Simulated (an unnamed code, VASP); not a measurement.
C: VASP beside the unnamed code

```xyz
10
Lattice="0.0000 1.4192 -3.2830 -2.4581 0.0000 0.0000 2.8678 12.1902 1.9673" Properties=species:S:1:pos:R:3 pbc="T T T"
C     0.9832    8.7989    0.9841
C    -1.4749    1.7030   -2.2989
C    -0.2458    3.8318   -2.2989
C    -1.4749    4.5414    0.9841
C    -0.2458    6.6701    0.9841
C    -0.2458    2.4126   -2.2973
C    -1.4749    3.1222    0.9857
C    -0.2458    5.2510    0.9857
C    -1.4749    7.3797    0.9857
C    -0.2458    9.5085    0.9857
```

Alike in both runs: task single point; functional PBEsol; dispersion D3(BJ); k mesh 8 × 11 × 3; occupations gaussian, width 0.05 eV; no spin polarisation.

```csv
,VASP,unnamed code
version,VASP 6.6.1,unnamed code
potentials or method,"VASP PAW PBE potentials, release 64 (C)","scalar-relativistic, plane waves, PAW"
plane-wave cutoff (eV),520,520
valence electrons in the cell,40,40
```

```csv
,VASP,unnamed code,unnamed code less VASP
pressure (GPa),-1.0,-1.6,-0.59
"traceless stress, the component that is largest in VASP (GPa)",-1.10,-1.10,+0.006
rms of the force components (eV/Å),0.728,0.735,+0.0067
```

VASP's potentials were made for PBE, not for PBEsol, and the unnamed code warns of the same on its side. Atom by atom the forces differ by 0.018 eV/Å (rms over components).

Run times:

|  | VASP | unnamed code |
| --- | --- | --- |
| wall time | not given | 43 s |
| run on | 1 core | 2 threads |
| processor | Intel Xeon 6975P-C (Granite Rapids) | Arm Neoverse N1 |
| launch command | `mpirun -np 1 vasp_std > vasp.out` | `dft run input.yaml --threads 2 --pin off --max-ram 4096MiB --backend cpu --events-out ev --progress --plain --runs-dir out` |

Each run was timed once on a shared host, so it is rough. A time includes anything else that the run computed. The unnamed code was a development build. These times show the scale of the cost.
